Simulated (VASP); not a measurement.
# Si in VASP: single point with PBE+D3(BJ)

Aim: the single point of Si with PBE+D3(BJ).

Program: VASP 6.6.1. These are calculated values, not measurements. Logs are shortened: lines on timing, memory, paths and dates and some standing lists are left out, and cuts for length are marked.

## Step 1: The cell of the first run

The cell holds a slab with vacuum, 4 atoms: a = 3.848 Å, b = 3.848 Å, c = 18.442 Å, α = 90.00°, β = 90.00°, γ = 120.00°.

## Step 2: Single point, PBE+D3(BJ)

Input file INCAR:

```
  PREC = Accurate
  ENCUT = 400
  EDIFF = 1E-6
  ISMEAR = -5
  SIGMA = 0.1
  LREAL = False
  LASPH = True
  NELM = 120
  ALGO = Normal
  ISIF = 2
  LWAVE = False
  LCHARG = True
  LDIPOL = True
  IDIPOL = 3
  DIPOL = 0.5 0.5 0.373
  GGA = PE
  IVDW = 12
  LELF = True
  LVHAR = True
  LVACPOTAV = True
  NBANDS = 16
  GGA_COMPAT = False
  NELMDL = -8
```

Input file KPOINTS:

```
Automatic mesh
0
Gamma
  9 9 1
```

Input file POSCAR:

```
Si
1.0
    3.8475254764      0.0000000000      0.0000000000
   -1.9237627382      3.3320548043      0.0000000000
    0.0000000000      0.0000000000     18.4415958250
Si
4
Direct
    0.3333333333      0.6666666667      0.2695427207
    0.6666666667      0.3333333333      0.2440135899
    0.6666666667      0.6666666667      0.5011277718
    0.3333333333      1.0000000000      0.4755986410
```

Potentials or basis: VASP PAW PBE potentials, release 64 (Si).

Started as:

```console
$ cat potpaw_PBE.64/Si/POTCAR > POTCAR
$ mpirun -np 1 vasp_std > vasp.out
```

OUTCAR:

```text
PREC = Accurate
   ENCUT = 400
   EDIFF = 1E-6
   ISMEAR = -5
   LREAL = False
   LASPH = True
   NELM = 120
   ISIF = 2
   GGA = PE
   IVDW = 12
   NELMDL = -8
 IVDW          = 12

 ion  position               nearest neighbor table
   1  0.333  0.667  0.270-   2 2.27   2 2.27   2 2.27
   2  0.667  0.333  0.244-   1 2.27   1 2.27   1 2.27
   3  0.667  0.667  0.501-   4 2.27   4 2.27   4 2.27
   4  0.333  0.000  0.476-   3 2.27   3 2.27   3 2.27

  LATTYP: Found a hexagonal cell.
 ALAT       =     3.8475254764
 C/A-ratio  =     4.7931055787

  Lattice vectors:

 A1 = (   3.8475254764,   0.0000000000,   0.0000000000)
 A2 = (  -1.9237627382,   3.3320548043,   0.0000000000)
 A3 = (   0.0000000000,   0.0000000000,  18.4415958250)

Analysis of symmetry for initial positions (statically):
=====================================================================
 Subroutine PRICEL returns:
 Original cell was already a primitive cell.

 Routine SETGRP: Setting up the symmetry group for a
 hexagonal supercell.

 Subroutine GETGRP returns: Found  2 space group operations
 (whereof  1 operations were pure point group operations)
 out of a pool of 24 trial point group operations.

The static configuration has the point symmetry C_1 .
 The point group associated with its full space group is C_2 .

Analysis of symmetry for dynamics (positions and initial velocities):
=====================================================================
 Subroutine PRICEL returns:
 Original cell was already a primitive cell.

 Routine SETGRP: Setting up the symmetry group for a
 hexagonal supercell.

 Subroutine GETGRP returns: Found  2 space group operations
 (whereof  1 operations were pure point group operations)
 out of a pool of 24 trial point group operations.

The dynamic configuration has the point symmetry C_1 .
 The point group associated with its full space group is C_2 .

 Subroutine INISYM returns: Found  2 space group operations
 (whereof  1 operations are pure point group operations),
 and found     1 'primitive' translations

----------------------------------------------------------------------------------------

                                     Primitive cell

  volume of cell :     236.4243

  direct lattice vectors                    reciprocal lattice vectors
     3.847525476  0.000000000  0.000000000     0.259907311  0.150057556  0.000000000
    -1.923762738  3.332054804  0.000000000     0.000000000  0.300115112  0.000000000
     0.000000000  0.000000000 18.441595825     0.000000000  0.000000000  0.054225242

  length of vectors
     3.847525476  3.847525476 18.441595825     0.300115112  0.300115112  0.054225242

[... 97 lines left out ...]
   NUPDOWN=      -1.0000    fix difference up-down
   EMIN   =  10.00;   EMAX   =-10.00  energy-range for DOS
   EFERMI =   0.00;   METHOD = LEGACY
   ISMEAR =    -5;   SIGMA  =   0.10  broadening in eV -4-tet -1-fermi 0-gaus
   EFERMI_NEDOS =   21; number of points for ismear=-14 and -15
   IALGO  =     38    algorithm
   IMIX   =      4    mixing-type and parameters
     AMIX     =   0.40;   BMIX     =  1.00
     AMIX_MAG =   1.60;   BMIX_MAG =  1.00
  volume/ion in A,a.u.               =      59.11       398.87
  Fermi-wavevector in a.u.,A,eV,Ry     =   0.667141  1.260713  6.055637  0.445077
  Thomas-Fermi vector in A             =   1.741657
   LORBIT       =      0    0 simple, 1 ext, 2 COOP (PROOUT), +10 PAW based schemes
   GGA     = PE    functional components
   LHFCALC =     F    Hartree Fock is set to
   AEXX    =    0.0000 exact exchange contribution
   IVDW    =    12    specifies the selected vdW correction
   LEPSILON=     F    determine dielectric tensor
   LRPA    =     F    only Hartree local field effects (RPA)
 non-spin polarized calculation
 Fermi weights with tetrahedron method with Bloechl corrections
  energy-cutoff  :      400.00
  volume of cell :      236.42
 maximum number of plane-waves:      4311
 NGX is ok and might be reduce to    28

 dipolmoment           0.000000      0.000000      0.000059 electrons x Angstroem

 number of electron      15.9999999 magnetization

 dipolmoment           0.000000      0.000000     -0.000002 electrons x Angstroem

 Free energy of the ion-electron system (eV)
  ---------------------------------------------------
  ext. energy  EPLUGINS =         0.00000000
  ---------------------------------------------------
  free energy    TOTEN  =       -19.17667186 eV

  energy without entropy =      -19.17667186  energy(sigma->0) =      -19.17667186

 E-fermi :  -1.2234     XC(G=0):  -4.2010

 val. band max:       -1.2364822220   @ k =   0.3333   0.3333   0.0000
 cond. band min:      -0.8196162411   @ k =   0.3333   0.3333   0.0000
 fundamental gap:      0.4168659809
 Fermi energy:        -1.2233824972

 k-point     1 :       0.0000    0.0000    0.0000
  band No.  band energies     occupation
      1     -12.1841      2.00000
      2     -12.0509      2.00000
      3      -4.7187      2.00000
      4      -3.6994      2.00000
      5      -2.2175      2.00000
      6      -2.2168      2.00000
[... 433 lines left out ...]
      3      -8.1099      2.00000
      4      -8.0417      2.00000
      5      -5.1028      2.00000
      6      -5.0317      2.00000
[... 8 lines left out ...]
     15       4.6792      0.00000
     16       5.1259      0.00000

 [... further k-points ...]

------------------------ aborting loop because EDIFF is reached ----------------------------------------

 Edisp (eV)   -0.99337

 E8    (eV) :    -0.4225

  FORCE on cell =-STRESS in cart. coord.  units (eV):
  Direction    XX          YY          ZZ          XY          YZ          ZX
  --------------------------------------------------------------------------------------
  -------------------------------------------------------------------------------------
  Total      -0.18472    -0.15215    -0.83903    -0.02820     0.04363    -0.02519
  in kB      -1.25176    -1.03106    -5.68585    -0.19113     0.29567    -0.17070
  external pressure =       -2.66 kB  Pullay stress =        0.00 kB

 VOLUME and BASIS-vectors are now :
 -----------------------------------------------------------------------------
  energy-cutoff  :      400.00
  volume of cell :      236.42
      direct lattice vectors                 reciprocal lattice vectors
     3.847525476  0.000000000  0.000000000     0.259907311  0.150057556  0.000000000
    -1.923762738  3.332054804  0.000000000     0.000000000  0.300115112  0.000000000
     0.000000000  0.000000000 18.441595825     0.000000000  0.000000000  0.054225242

 POSITION                                       TOTAL-FORCE (eV/Angst)
 -----------------------------------------------------------------------------------
     -0.00000      2.22137      4.97080         0.002360      0.003775      0.184707
      1.92376      1.11068      4.50000         0.002742     -0.012613      0.024185
      1.28251      2.22137      9.24160        -0.009552      0.008681     -0.024185
      1.28251      0.00000      8.77080         0.004449      0.000157     -0.184707
 -----------------------------------------------------------------------------------
    total drift:                                0.000002      0.000000     -0.000016

  FREE ENERGIE OF THE ION-ELECTRON SYSTEM (eV)
  ---------------------------------------------------
  free  energy   TOTEN  =       -20.1700432964 eV

  energy  without entropy=      -20.1700432964  energy(sigma->0) =      -20.17004330

 vacuum level on the upper side and lower side of the slab         3.616         3.616
```

OSZICAR:

```text
N       E                     dE             d eps       ncg     rms          rms(c)
DAV:   1     0.509084694278E+02    0.50908E+02   -0.42088E+03   800   0.572E+02
DAV:   2    -0.153758478861E+02   -0.66284E+02   -0.59617E+02  1104   0.113E+02
DAV:   3    -0.196504449749E+02   -0.42746E+01   -0.42213E+01  1104   0.291E+01
[... 18 lines left out ...]
DAV:  22    -0.191766323414E+02   -0.57680E-04   -0.35651E-06   888   0.849E-03    0.269E-02
DAV:  23    -0.191766493578E+02   -0.17016E-04   -0.11854E-06   904   0.527E-03    0.968E-03
DAV:  24    -0.191766685592E+02   -0.19201E-04   -0.12738E-06   920   0.469E-03    0.382E-03
DAV:  25    -0.191766713543E+02   -0.27951E-05   -0.15391E-07   808   0.195E-03    0.149E-03
DAV:  26    -0.191766718561E+02   -0.50179E-06   -0.35336E-08   880   0.105E-03
   1 F= -.20170043E+02 E0= -.20170043E+02  d E =0.000000E+00
```

stdout:

```text
POSCAR found type information on POSCAR Si
 POSCAR found :  1 types and       4 ions
 scaLAPACK will be used
 LDA part: xc-table for (Slater+PW92), standard interpolation
 POSCAR, INCAR and KPOINTS ok, starting setup
 FFT: planning ... GRIDC
 FFT: planning ... GRID_SOFT
 FFT: planning ... GRID
 WAVECAR not read
 entering main loop
 -----------------------------------------------------------------------------
|                                                                             |
|           W    W    AA    RRRRR   N    N  II  N    N   GGGG   !!!           |
|           W    W   A  A   R    R  NN   N  II  NN   N  G    G  !!!           |
|           W    W  A    A  R    R  N N  N  II  N N  N  G       !!!           |
|           W WW W  AAAAAA  RRRRR   N  N N  II  N  N N  G  GGG   !            |
|           WW  WW  A    A  R   R   N   NN  II  N   NN  G    G                |
|           W    W  A    A  R    R  N    N  II  N    N   GGGG   !!!           |
|                                                                             |
|     Did not find any points to average over, which means that no vacuum     |
|     field-free region was found. Please increase the size of  your cell     |
|     in the dimension of the dipole correction to obtain accurate            |
|     workfunction values.                                                    |
|                                                                             |
 -----------------------------------------------------------------------------
```

Run time: 2 min. Hardware: 1 thread of Intel Xeon 8481C, shared host; peak memory 0.3 GiB.

Results:

```
Free energy                : -20.1700 eV
Largest force              : 0.185 eV/Å
Band gap on the k mesh     : 0.42 eV
Dispersion energy per atom : -0.248 eV
```

Forces on the atoms (eV/Å):
```
Si   0.002  0.004  0.185
Si   0.003 -0.013  0.024
Si  -0.010  0.009 -0.024
Si   0.004  0.000 -0.185
```
